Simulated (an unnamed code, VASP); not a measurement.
Two plane-wave programs on NaS5

INCAR

```
PREC = Accurate
ENCUT = 600
EDIFF = 1E-6
ISMEAR = 0
SIGMA = 0.1
LREAL = False
LASPH = True
NELM = 100
ALGO = Normal
ISIF = 3
LWAVE = False
LCHARG = False
GGA = PE
IBRION = 2
NSW = 100
EDIFFG = -0.01
```

File KPOINTS:

```
Automatic mesh
0
Gamma
  6 6 10
```

Contents of POSCAR:

```
NaS5
1.0
    5.9935803133      0.0000000000      0.0000000000
   -2.9967901566      5.1905928109      0.0000000000
    0.0000000000      0.0000000000      3.8233806275
Na S
1 5
Direct
    0.0000000000      0.0000000000      0.0000000000
    0.3333333333      0.6666666667      0.0000000000
    0.6666666667      0.3333333333      0.0000000000
    0.5000000000      0.0000000000      0.5000000000
    0.5000000000      0.5000000000      0.5000000000
    0.0000000000      0.5000000000      0.5000000000
```

Input for the unnamed code:

```yaml
crystal:
  lattice:
    - [5.9935803133, 0.0, 0.0]
    - [-2.9967901566, 5.1905928109, 0.0]
    - [0.0, 0.0, 3.8233806275]
  atoms:
    - { symbol: Na, position: [0.0, 0.0, 0.0] }
    - { symbol: S, position: [0.3333333333, 0.6666666667, 0.0] }
    - { symbol: S, position: [0.6666666667, 0.3333333333, 0.0] }
    - { symbol: S, position: [0.5, 0.0, 0.5] }
    - { symbol: S, position: [0.5, 0.5, 0.5] }
    - { symbol: S, position: [0.0, 0.5, 0.5] }
basis:
  ecutwfc: 420
kpoints:
  mp_grid: { grid: [6, 6, 10] }
hamiltonian:
  xc: pbe
scf:
  occupations: { method: gaussian, width: 0.1 }
output:
  forces: true
  stress: true
  eigenvalues: true
  write_density: true
  write_potential: true
  elf: true
  volumetric_format: npy
relax:
  adjacent_minimum: "off"
  f_tol: 0.01
  max_steps: 80
  cell: { stress_tol: 0.05 }
```

Change from the starting cell: species swapped into the DyNi5 type (P6/mmm, No. 191).

Alike in both runs: task relaxation of cell and atoms; functional PBE; k mesh 6 × 6 × 10; occupations gaussian, width 0.1 eV; no spin polarisation.

|  | VASP | unnamed code |
| --- | --- | --- |
| version | VASP 6.6.1 | unnamed code |
| potentials or method | VASP PAW PBE potentials, release 64 (Na_pv, S) | scalar-relativistic, plane waves, PAW |
| plane-wave cutoff (eV) | 600 | 420 |
| valence electrons in the cell | 37 | 39 |

```tsv
	VASP	unnamed code	unnamed code less VASP
gap on the k mesh at the Fermi level, each at its own relaxed structure (eV)	none	none	-
relaxed volume (Å³/atom)	20.64	20.68	+0.035
relaxed length of the cell vector where the two differ most in proportion (Å)	3.380	3.382	+0.0023
```

A gap of «none» marks a metal or a gap that the smearing closes. VASP's potentials hold 37 valence electrons a cell and the unnamed code's 39, so a difference there can come from the potentials and not from the codes.

Time and hardware:

- unnamed code: 71 s of wall time on 1 thread of an Arm Neoverse V1, started by `dft run input.yaml --threads 1 --pin off --max-ram 2048MiB --backend cpu --events-out ev --progress --plain --runs-dir out`.

Each run was timed once on a shared host, so it is rough. The unnamed code's time covers its whole relaxation, of 9 steps. The unnamed code was a development build. These times show the scale of the cost.
